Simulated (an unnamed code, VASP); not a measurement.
# SnW: VASP beside the unnamed code

```
Sn W
1.0
     2.12092   -5.33903    0.00000
     2.12092    5.33903    0.00000
     0.00000    0.00000    4.00672
Sn W
2 2
Direct
  0.85900 0.14100 0.75000
  0.14100 0.85900 0.25000
  0.57400 0.42600 0.75000
  0.42600 0.57400 0.25000
```

Alike in both runs: task relaxation of cell and atoms; functional PBE; k mesh 4 × 4 × 4; occupations gaussian, width 0.1 eV; no spin polarisation.

```csv
,VASP,unnamed code
version,VASP 6.6.1,unnamed code
potentials or method,"VASP PAW PBE potentials, release 64 (Sn_d, W_sv)","scalar-relativistic, plane waves, PAW"
plane-wave cutoff (eV),600,420
valence electrons in the cell,56,56
```

|  | VASP | unnamed code | unnamed code less VASP |
| --- | --- | --- | --- |
| gap on the k mesh at the Fermi level, each at its own relaxed structure (eV) | none | none | - |
| relaxed volume (Å³/atom) | 20.05 | 19.99 | -0.062 |
| relaxed length of the cell vector where the two differ most in proportion (Å) | 4.443 | 4.438 | -0.0054 |

A gap of «none» marks a metal or a gap that the smearing closes.

The k mesh is coarse, so the values compare programs but aren't converged. Spin-orbit coupling is off throughout.
